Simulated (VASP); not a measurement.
# TiAl (Pm) in VASP: single point with PBEsol

Aim: the single point of TiAl with PBEsol.

Everything below comes from runs of VASP 6.6.1. Logs are shortened: lines on timing, memory, paths and dates and some standing lists are left out, and cuts for length are marked.

**1. The cell of the first run**

Symmetry: Pm, No. 6, monoclinic system. Conventional cell: a = 2.848 Å, b = 4.620 Å, c = 2.848 Å, α = 90.00°, β = 120.00°, γ = 90.00°. Ti (site symmetry m) has 6 Al at 2.69 to 2.96 Å and 6 Ti at 2.85 Å within 3.5 Å. Within 3.5 Å of Al (site symmetry m) lie 6 Ti at 2.69 to 2.96 Å and 6 Al at 2.85 Å.

**2. Single point, PBEsol (atom 1 (Ti) moved by (-0.200, -0.200) A along x and y)**

INCAR

```
SYSTEM = TiAl
PREC = Accurate
ENCUT = 520
EDIFF = 1E-6
ISMEAR = 0
SIGMA = 0.15
LREAL = .FALSE.
LASPH = .TRUE.
NELM = 80
ALGO = Fast
ISIF = 2
LWAVE = .FALSE.
LCHARG = .FALSE.
GGA = PS
NBANDS = 14
```

KPOINTS

```
Automatic mesh
0
G
  24 24 14
  0 0 0
```

POSCAR

```
TiAl
1.0
    2.8478212847      0.0000000000      0.0000000000
   -1.4239106423      2.4662855780      0.0000000000
    0.0000000000      0.0000000000      4.6199447394
Ti Al
1 1
Direct
   -0.1107759309     -0.0810936097      0.0000000000
    0.3333333333      0.6666666667      0.5000000000
```

Potentials or basis: VASP PAW PBE potentials, release 64 (Ti_sv, Al).

Run with:

```
$ cat potpaw_PBE.64/Ti_sv/POTCAR potpaw_PBE.64/Al/POTCAR > POTCAR
$ mpirun -np 1 vasp_std > vasp.out
```

OUTCAR:

```text
SYSTEM = TiAl
   PREC = Accurate
   ENCUT = 520
   EDIFF = 1E-6
   ISMEAR = 0
   LREAL = .FALSE.
   LASPH = .TRUE.
   NELM = 80
   ISIF = 2
   GGA = PS

 ion  position               nearest neighbor table
   1  0.889  0.919  0.000-   2 2.69   2 2.69   2 2.89   2 2.89   2 2.96   2 2.96
   2  0.333  0.667  0.500-   1 2.69   1 2.69   1 2.89   1 2.89   1 2.96   1 2.96

  LATTYP: Found a hexagonal cell.
 ALAT       =     2.8478212847
 C/A-ratio  =     1.6222734075

  Lattice vectors:

 A1 = (   2.8478212847,   0.0000000000,   0.0000000000)
 A2 = (  -1.4239106423,   2.4662855780,   0.0000000000)
 A3 = (   0.0000000000,   0.0000000000,   4.6199447394)

Analysis of symmetry for initial positions (statically):
=====================================================================
 Subroutine PRICEL returns:
 Original cell was already a primitive cell.

 Routine SETGRP: Setting up the symmetry group for a
 hexagonal supercell.

 Subroutine GETGRP returns: Found  2 space group operations
 (whereof  2 operations were pure point group operations)
 out of a pool of 24 trial point group operations.

The static configuration has the point symmetry C_1h.

Analysis of symmetry for dynamics (positions and initial velocities):
=====================================================================
 Subroutine PRICEL returns:
 Original cell was already a primitive cell.

 Routine SETGRP: Setting up the symmetry group for a
 hexagonal supercell.

 Subroutine GETGRP returns: Found  2 space group operations
 (whereof  2 operations were pure point group operations)
 out of a pool of 24 trial point group operations.

The dynamic configuration has the point symmetry C_1h.

 Subroutine INISYM returns: Found  2 space group operations
 (whereof  2 operations are pure point group operations),
 and found     1 'primitive' translations

----------------------------------------------------------------------------------------

                                     Primitive cell

  volume of cell :      32.4484

  direct lattice vectors                    reciprocal lattice vectors
     2.847821285  0.000000000  0.000000000     0.351145630  0.202734024  0.000000000
    -1.423910642  2.466285578  0.000000000     0.000000000  0.405468048  0.000000000
     0.000000000  0.000000000  4.619944739     0.000000000  0.000000000  0.216452805

  length of vectors
     2.847821285  2.847821285  4.619944739     0.405468048  0.405468048  0.216452805

  position of ions in fractional coordinates (direct lattice)
     0.889224069  0.918906390  0.000000000
     0.333333333  0.666666667  0.500000000

  ion indices of the primitive-cell ions
   primitive index   ion index
[... 88 lines left out ...]
   EFERMI =   0.00;   METHOD = LEGACY
   ISMEAR =     0;   SIGMA  =   0.15  broadening in eV -4-tet -1-fermi 0-gaus
   EFERMI_NEDOS =   21; number of points for ismear=-14 and -15
   IALGO  =     68    algorithm
   IMIX   =      4    mixing-type and parameters
     AMIX     =   0.40;   BMIX     =  1.00
     AMIX_MAG =   1.60;   BMIX_MAG =  1.00
  volume/ion in A,a.u.               =      16.22       109.49
  Fermi-wavevector in a.u.,A,eV,Ry     =   1.265827  2.392066 21.800854  1.602318
  Thomas-Fermi vector in A             =   2.399060
   LORBIT       =      0    0 simple, 1 ext, 2 COOP (PROOUT), +10 PAW based schemes
   GGA     = PS    functional components
   LHFCALC =     F    Hartree Fock is set to
   AEXX    =    0.0000 exact exchange contribution
   IVDW    =     0    specifies the selected vdW correction
   LEPSILON=     F    determine dielectric tensor
   LRPA    =     F    only Hartree local field effects (RPA)
 non-spin polarized calculation
 RMM-DIIS sequential band-by-band and
 Gauss-broadening in eV      SIGMA  =   0.15
  energy-cutoff  :      520.00
  volume of cell :       32.45
 maximum number of plane-waves:       888
 NGX is ok and might be reduce to    24

 number of electron      15.0000003 magnetization

 Free energy of the ion-electron system (eV)
  ---------------------------------------------------
  ext. energy  EPLUGINS =         0.00000000
  ---------------------------------------------------
  free energy    TOTEN  =       -12.85017900 eV

  energy without entropy =      -12.82175631  energy(sigma->0) =      -12.83596765

 E-fermi :   8.0328     XC(G=0): -11.1418

 val. band max:        8.0327828287   @ k =  -0.4167  -0.2500  -0.3571
 cond. band min:       8.0330192409   @ k =  -0.3333   0.3333   0.4286
 fundamental gap:      0.0002364123
 Fermi energy:         8.0328185089

 k-point     1 :       0.0000    0.0000    0.0000
  band No.  band energies     occupation
      1     -48.1855      2.00000
      2     -24.6151      2.00000
      3     -24.1784      2.00000
      4     -24.1582      2.00000
      5      -0.9988      2.00000
      6       5.7320      2.00000
      7       6.2517      2.00000
      8       9.3352      0.00000
      9       9.3616      0.00000
     10      10.8208      0.00000
     11      10.9222      0.00000
     12      12.0847      0.00000
     13      21.0615      0.00000
     14      21.2851      0.00000
[... 377 lines left out ...]
      1     -48.1069      2.00000
      2     -24.6453      2.00000
      3     -24.5382      2.00000
      4     -24.2686      2.00000
      5       1.6735      2.00000
      6       6.5060      2.00000
      7       6.9679      2.00000
      8       8.0138      1.14259
      9      10.2997      0.00000
     10      11.2492      0.00000
     11      11.5484      0.00000
     12      11.7373      0.00000
     13      13.2782      0.00000
     14      16.8247      0.00000

 [... further k-points ...]

------------------------ aborting loop because EDIFF is reached ----------------------------------------

  FORCE on cell =-STRESS in cart. coord.  units (eV):
  Direction    XX          YY          ZZ          XY          YZ          ZX
  --------------------------------------------------------------------------------------
  -------------------------------------------------------------------------------------
  Total        0.6112293     -0.6569877      0.5410006      0.5561805      0.0000000      0.0000000
  in kB       30.1801822    -32.4395610     26.7125547     27.4620838      0.0000000      0.0000000
  external PRESSURE =       8.1510586 kB  Pullay stress =       0.0000000 kB

 VOLUME and BASIS-vectors are now :
 -----------------------------------------------------------------------------
  energy-cutoff  :      520.00
  volume of cell :       32.45
      direct lattice vectors                 reciprocal lattice vectors
     2.847821285  0.000000000  0.000000000     0.351145630  0.202734024  0.000000000
    -1.423910642  2.466285578  0.000000000     0.000000000  0.405468048  0.000000000
     0.000000000  0.000000000  4.619944739     0.000000000  0.000000000  0.216452805

 POSITION                                       TOTAL-FORCE (eV/Angst)
 -----------------------------------------------------------------------------------
      1.22391      2.26629      0.00000         0.604317      0.400148      0.000000
     -0.00000      1.64419      2.30997        -0.604317     -0.400148      0.000000
 -----------------------------------------------------------------------------------
    total drift:                                0.000176      0.000075     -0.000000

  FREE ENERGIE OF THE ION-ELECTRON SYSTEM (eV)
  ---------------------------------------------------
  free  energy   TOTEN  =       -12.8501790000 eV

  energy  without entropy=      -12.8217563079  energy(sigma->0) =      -12.83596765
```

OSZICAR:

```text
N       E                     dE             d eps       ncg     rms          rms(c)
DAV:   1     0.925348527305E+02    0.92535E+02   -0.64527E+03 64998   0.107E+03
DAV:   2    -0.661837467289E+01   -0.99153E+02   -0.94764E+02 66466   0.298E+02
DAV:   3    -0.141945443865E+02   -0.75762E+01   -0.74234E+01112350   0.670E+01
[... 19 lines left out ...]
RMM:  23    -0.128501718769E+02   -0.35302E-05   -0.37298E-05 85133   0.302E-02    0.756E-03
RMM:  24    -0.128501748806E+02   -0.30038E-05   -0.31048E-05 81631   0.239E-02    0.390E-03
RMM:  25    -0.128501766723E+02   -0.17917E-05   -0.17948E-05 79516   0.217E-02    0.787E-04
RMM:  26    -0.128501781301E+02   -0.14577E-05   -0.14906E-05 70319   0.157E-02    0.101E-03
RMM:  27    -0.128501790000E+02   -0.86993E-06   -0.88674E-06 64494   0.127E-02
   1 F= -.12850179E+02 E0= -.12835968E+02  d E =-.284227E-01
```

It took 21 min on 1 thread of AMD EPYC 9R45 (Zen 5), shared host; peak memory 1.1 GiB.

What came out:

- Free energy: -12.8502 eV
- Pressure: 0.8 GPa
- Largest force: 0.725 eV/Å
- Band gap on the k mesh: zero (an odd number of electrons rules out a gap without spin polarisation)

Forces in eV/Å, atoms in the order of the input:
```
Ti   0.604  0.400  0.000
Al  -0.604 -0.400  0.000
```

Stress tensor (GPa, compression positive):
```
 3.02  2.75  0.00
 2.75 -3.24  0.00
 0.00  0.00  2.67
```

Caveat: the cell differs from its parent crystal (atom 1 (Ti) moved by (-0.200, -0.200) A along x and y); the stress differs along the axes, from -3 to 3 GPa; the PAW data sets were made with another functional, which shifts forces and pressure a little.
